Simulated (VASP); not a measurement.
# SnTe2 in VASP: single point with PBEsol

Aim: the single point of SnTe2 with PBEsol.

All numbers are computed with VASP 6.6.1; they aren't measurements. Logs are shortened: lines on timing, memory, paths and dates and some standing lists are left out, and cuts for length are marked.

**1. The cell of the first run**

The typed cell holds 6 atoms: a = 6.649 Å, b = 13.148 Å, c = 6.512 Å, α = 37.08°, β = 36.44°, γ = 36.58°.

**2. Single point, PBEsol**

Contents of INCAR:

```
PREC     = Accurate       # precision mode
ENCUT    = 520            # plane-wave cutoff, eV
EDIFF    = 1E-6           # SCF threshold, eV
ISMEAR   = -1             # smearing method
SIGMA    = 0.05           # smearing width, eV
LREAL    = F              # projectors in reciprocal space
LASPH    = T              # aspherical terms in the spheres
NELM     = 60             # most SCF steps
ALGO     = Normal         # electronic algorithm
ISIF     = 2              # what is computed and relaxed
LWAVE    = F              # write WAVECAR
LCHARG   = T              # write CHGCAR
GGA      = PS             # functional
LELF     = T              # ELF
LVHAR    = T            
NBANDS   = 35             # bands
```

Contents of KPOINTS:

```
Automatic mesh
0
Gamma
  6 4 6
```

Contents of POSCAR:

```
SnTe2
1.0
    2.1342812621      1.2690132870      6.1678674401
   -4.0322263834      2.5908644105     12.2436479037
    0.0817504596     -2.2987968079      6.0924499685
Sn Te
2 4
Direct
    0.0066337866     -0.0011463511     -0.0012350688
    0.0059546824      0.4991026682     -0.0017437639
    0.2541126160      0.1187927166      0.2167858375
    0.7585539666      0.3791874035      0.7801400858
    0.2533042670      0.6191713546      0.2162283787
    0.7594128821      0.8787705145      0.7807727334
```

Potentials or basis: VASP PAW PBE potentials, release 64 (Sn_d, Te).

Started as:

```bash
> cat potpaw_PBE.64/Sn_d/POTCAR potpaw_PBE.64/Te/POTCAR > POTCAR
> mpirun -np 1 vasp_std > vasp.out
```

OUTCAR:

```text
PREC = Accurate
   ENCUT = 520
   EDIFF = 1E-6
   ISMEAR = -1
   LREAL = F
   LASPH = T
   NELM = 60
   ISIF = 2
   GGA = PS

 ion  position               nearest neighbor table
   1  0.007  0.999  0.999-   5 2.99   4 2.99   3 3.00   6 3.00   3 3.00   6 3.00
   2  0.006  0.499  0.998-   3 2.99   6 2.99   4 3.00   5 3.00   5 3.00   4 3.00
   3  0.254  0.119  0.217-   2 2.99   1 3.00   1 3.00   6 3.35   4 3.48   6 3.61
   4  0.759  0.379  0.780-   1 2.99   2 3.00   2 3.00   5 3.35   3 3.48   5 3.61
   5  0.253  0.619  0.216-   1 2.99   2 3.00   2 3.00   4 3.35   6 3.47   4 3.61
   6  0.759  0.879  0.781-   2 2.99   1 3.00   1 3.00   3 3.35   5 3.47   3 3.61

  LATTYP: Found a triclinic cell.
 ALAT       =    11.8531871565
 B/A-ratio  =     0.3473137904
 C/A-ratio  =     0.6092456338
 COS(alpha) =     0.0030873527
 COS(beta)  =     0.1065337832
 COS(gamma) =     0.8498504860

  Lattice vectors:

 A1 = (  -4.0233111454,  -9.4344169977,   5.9416150253)
 A2 = (  -2.0525308025,  -3.5678100949,  -0.0754174716)
 A3 = (   6.2482581051,  -3.6206479314,   0.0166695049)

Analysis of symmetry for initial positions (statically):
=====================================================================
 Subroutine PRICEL returns:
 Original cell was already a primitive cell.

 Routine SETGRP: Setting up the symmetry group for a
 triclinic supercell.

 Subroutine GETGRP returns: Found  1 space group operations
 (whereof  1 operations were pure point group operations)
 out of a pool of  2 trial point group operations.

The static configuration has the point symmetry C_1 .

Analysis of symmetry for dynamics (positions and initial velocities):
=====================================================================
 Subroutine PRICEL returns:
 Original cell was already a primitive cell.

 Routine SETGRP: Setting up the symmetry group for a
 triclinic supercell.

 Subroutine GETGRP returns: Found  1 space group operations
 (whereof  1 operations were pure point group operations)
 out of a pool of  2 trial point group operations.

The dynamic configuration has the point symmetry C_1 .

 Subroutine INISYM returns: Found  1 space group operations
 (whereof  1 operations are pure point group operations),
 and found     1 'primitive' translations

----------------------------------------------------------------------------------------

                                     Primitive cell

  volume of cell :     182.0699

  direct lattice vectors                    reciprocal lattice vectors
     2.134281262  1.269013287  6.167867440     0.241282928  0.140424389  0.049747170
    -4.032226383  2.590864411 12.243647904    -0.120338771  0.068648208  0.027517014
     0.081750460 -2.298796808  6.092449969    -0.002431793 -0.280121054  0.058475230

  length of vectors
     6.648920212 13.148320881  6.512226694     0.283568760  0.141248654  0.286169654

  position of ions in fractional coordinates (direct lattice)
     0.006633787  0.998853649  0.998764931
     0.005954682  0.499102668  0.998256236
     0.254112616  0.118792717  0.216785837
     0.758553967  0.379187403  0.780140086
     0.253304267  0.619171355  0.216228379
     0.759412882  0.878770514  0.780772733

  ion indices of the primitive-cell ions
   primitive index   ion index
                 1           1
                 2           2
                 3           3
                 4           4
                 5           5
                 6           6

----------------------------------------------------------------------------------------

 KPOINTS: Automatic mesh

Automatic generation of k-mesh.
 Grid dimensions read from file:
 generate k-points for:    6    4    6

 Generating k-lattice:

  Cartesian coordinates                     Fractional coordinates (reciprocal lattice)
     0.040213821  0.023404065  0.008291195     0.166666667  0.000000000  0.000000000
    -0.030084693  0.017162052  0.006879254    -0.000000000  0.250000000  0.000000000
    -0.000405299 -0.046686842  0.009745872     0.000000000 -0.000000000  0.166666667

  Length of vectors
     0.047261460  0.035312164  0.047694942

  Shift w.r.t. Gamma in fractional coordinates (k-lattice)
     0.000000000  0.000000000  0.000000000

 Subroutine IBZKPT returns following result:
 ===========================================

 Found     76 irreducible k-points:

 Following reciprocal coordinates:
            Coordinates               Weight
  0.000000  0.000000  0.000000      1.000000
  0.166667 -0.000000 -0.000000      2.000000
  0.333333 -0.000000 -0.000000      2.000000
  0.500000 -0.000000 -0.000000      1.000000
 -0.000000  0.250000 -0.000000      2.000000
  0.166667  0.250000 -0.000000      2.000000
[... 16 lines left out ...]
  0.333333  0.250000  0.166667      2.000000
  0.500000  0.250000  0.166667      2.000000
 [... further k-points ...]
   k-points           NKPTS =     76   k-points in BZ     NKDIM =     76   number of bands    NBANDS=     35
   number of dos      NEDOS =    301   number of ions     NIONS =      6
   total plane-waves  NPLWV = 235200
   dimension x,y,z NGX =    50 NGY =   98 NGZ =   48
   dimension x,y,z NGXF=   100 NGYF=  196 NGZF=   96
   ions per type =               2   4
   NGX,Y,Z   is equivalent  to a cutoff of  12.50, 12.39, 12.25 a.u.
   NGXF,Y,Z  is equivalent  to a cutoff of  25.00, 24.78, 24.51 a.u.
 SYSTEM =  unknown system
   PREC   = accura    normal or accurate (medium, high low for compatibility)
   ISTART =      0    job   : 0-new  1-cont  2-samecut
   ICHARG =      2    charge: 1-file 2-atom 10-const
   ISPIN  =      1    spin polarized calculation?
   LNONCOLLINEAR =      F non collinear calculations
   LSORBIT =      F    spin-orbit coupling
   LASPH  =      T    aspherical Exc in radial PAW
   ENCUT  =  520.0 eV  38.22 Ry    6.18 a.u.  12.36 24.45 12.11*2*pi/ulx,y,z
   NELM   =     60;   NELMIN=  2; NELMDL= -5     # of ELM steps
   EDIFF  = 0.1E-05   stopping-criterion for ELM
   LREAL  =      F    real-space projection
   EDIFFG = 0.1E-04   stopping-criterion for IOM
   NSW    =      0    number of steps for IOM
   IBRION =     -1    ionic relax: 0-MD 1-quasi-New 2-CG
   NFREE  =      0    steps in history (QN), initial steepest desc. (CG)
   ISIF   =      2    stress and relaxation
   ISYM   =      2    0-nonsym 1-usesym 2-fastsym
   POTIM  = 0.5000    time-step for ionic-motion
   TEBEG  =    0.0;   TEEND  =   0.0 temperature during run
   PSTRESS=    0.0 pullay stress
   NELECT =      52.0000    total number of electrons
   NUPDOWN=      -1.0000    fix difference up-down
   EMIN   =  10.00;   EMAX   =-10.00  energy-range for DOS
   EFERMI =   0.00;   METHOD = LEGACY
   ISMEAR =    -1;   SIGMA  =   0.05  broadening in eV -4-tet -1-fermi 0-gaus
   EFERMI_NEDOS =   21; number of points for ismear=-14 and -15
   IALGO  =     38    algorithm
   IMIX   =      4    mixing-type and parameters
     AMIX     =   0.40;   BMIX     =  1.00
     AMIX_MAG =   1.60;   BMIX_MAG =  1.00
  volume/ion in A,a.u.               =      30.34       204.78
  Fermi-wavevector in a.u.,A,eV,Ry     =   1.078110  2.037333 15.814348  1.162322
  Thomas-Fermi vector in A             =   2.214040
   LORBIT       =      0    0 simple, 1 ext, 2 COOP (PROOUT), +10 PAW based schemes
   GGA     = PS    functional components
   LHFCALC =     F    Hartree Fock is set to
   AEXX    =    0.0000 exact exchange contribution
   IVDW    =     0    specifies the selected vdW correction
   LEPSILON=     F    determine dielectric tensor
   LRPA    =     F    only Hartree local field effects (RPA)
 non-spin polarized calculation
  energy-cutoff  :      520.00
  volume of cell :      182.07
 maximum number of plane-waves:      4932
 NGX is ok and might be reduce to    50
   NGX = 25   NGY = 49   NGZ = 25

 number of electron      52.0000000 magnetization

 Free energy of the ion-electron system (eV)
  ---------------------------------------------------
  ext. energy  EPLUGINS =         0.00000000
  ---------------------------------------------------
  free energy    TOTEN  =       -23.25465998 eV

  energy without entropy =      -23.22696139  energy(sigma->0) =      -23.24081068

 E-fermi :   6.5640     XC(G=0):  -9.7690

 val. band max:        6.5559040226   @ k =   0.3333  -0.2500   0.1667
 cond. band min:       6.5657682546   @ k =   0.5000  -0.0000   0.5000
 fundamental gap:      0.0098642321
 Fermi energy:         6.5639849174

 k-point     1 :       0.0000    0.0000    0.0000
  band No.  band energies     occupation
      1     -14.8403      2.00000
      2     -14.8227      2.00000
      3     -14.8190      2.00000
      4     -14.8152      2.00000
      5     -14.8047      2.00000
      6     -14.8019      2.00000
[... 27 lines left out ...]
     34      12.1647      0.00000
     35      12.1788      0.00000

 k-point     2 :       0.1667   -0.0000   -0.0000
  band No.  band energies     occupation
      1     -14.8358      2.00000
      2     -14.8247      2.00000
      3     -14.8189      2.00000
      4     -14.8188      2.00000
      5     -14.8005      2.00000
      6     -14.7991      2.00000
[... 27 lines left out ...]
     34      11.5289      0.00000
     35      12.3543      0.00000

 k-point     3 :       0.3333   -0.0000   -0.0000
  band No.  band energies     occupation
      1     -14.8380      2.00000
      2     -14.8347      2.00000
      3     -14.8169      2.00000
      4     -14.8160      2.00000
      5     -14.8013      2.00000
      6     -14.7964      2.00000
[... 27 lines left out ...]
     34      11.2958      0.00000
     35      11.3963      0.00000
[... 723 lines left out ...]
 k-point    23 :       0.3333    0.2500    0.1667
  band No.  band energies     occupation
      1     -14.8352      2.00000
      2     -14.8251      2.00000
      3     -14.8191      2.00000
      4     -14.8183      2.00000
      5     -14.8000      2.00000
      6     -14.7986      2.00000
[... 27 lines left out ...]
     34      11.2914      0.00000
     35      11.6453      0.00000

 k-point    24 :       0.5000    0.2500    0.1667
  band No.  band energies     occupation
      1     -14.8389      2.00000
      2     -14.8354      2.00000
      3     -14.8162      2.00000
      4     -14.8152      2.00000
      5     -14.8015      2.00000
      6     -14.7977      2.00000
[... 27 lines left out ...]
     34      11.0118      0.00000
     35      11.4125      0.00000

 [... further k-points ...]

------------------------ aborting loop because EDIFF is reached ----------------------------------------

  FORCE on cell =-STRESS in cart. coord.  units (eV):
  Direction    XX          YY          ZZ          XY          YZ          ZX
  --------------------------------------------------------------------------------------
  -------------------------------------------------------------------------------------
  Total        0.0147112      0.0176267      0.0280138     -0.0022542      0.0012115     -0.0051999
  in kB        0.1294555      0.1551113      0.2465159     -0.0198362      0.0106611     -0.0457584
  external PRESSURE =       0.1770276 kB  Pullay stress =       0.0000000 kB

 VOLUME and BASIS-vectors are now :
 -----------------------------------------------------------------------------
  energy-cutoff  :      520.00
  volume of cell :      182.07
      direct lattice vectors                 reciprocal lattice vectors
     2.134281262  1.269013287  6.167867440     0.241282928  0.140424389  0.049747170
    -4.032226383  2.590864411 12.243647904    -0.120338771  0.068648208  0.027517014
     0.081750460 -2.298796808  6.092449969    -0.002431793 -0.280121054  0.058475230

 POSITION                                       TOTAL-FORCE (eV/Angst)
 -----------------------------------------------------------------------------------
     -3.93180      0.30036     18.35545        -0.001865      0.001708      0.001184
     -1.91818     -0.99412     12.22939         0.002324     -0.000790      0.001125
      0.08107      0.13190      4.34255        -0.001888      0.002439     -0.017964
      0.15377      0.15165     14.07426         0.002130     -0.003197      0.017491
     -1.93834      1.42857     10.46062         0.007007     -0.000762     -0.009785
     -1.85877      1.44564     20.20013        -0.007709      0.000602      0.007948
 -----------------------------------------------------------------------------------
    total drift:                               -0.000141     -0.000014     -0.000572

  FREE ENERGIE OF THE ION-ELECTRON SYSTEM (eV)
  ---------------------------------------------------
  free  energy   TOTEN  =       -23.2546599789 eV

  energy  without entropy=      -23.2269613885  energy(sigma->0) =      -23.24081068
```

Wall time 31 min (1 thread of Intel Xeon 8259CL, shared host); peak memory 0.79 GiB.

What came out:

| Item | Value |
| --- | --- |
| Free energy | -23.2547 eV |
| Pressure | 0.0 GPa |
| Largest force | 0.018 eV/Å |
| Band gap on the k mesh | zero (bands 26 and 27 overlap by 1.05 eV) |

Forces in eV/Å, atoms in the order of the input:
```
Sn  -0.002  0.002  0.001
Sn   0.002 -0.001  0.001
Te  -0.002  0.002 -0.018
Te   0.002 -0.003  0.017
Te   0.007 -0.001 -0.010
Te  -0.008  0.001  0.008
```

Caveat: the PAW data sets were made with another functional, which shifts forces and pressure a little; spin-orbit coupling is left out, which moves the levels of the heavy elements.
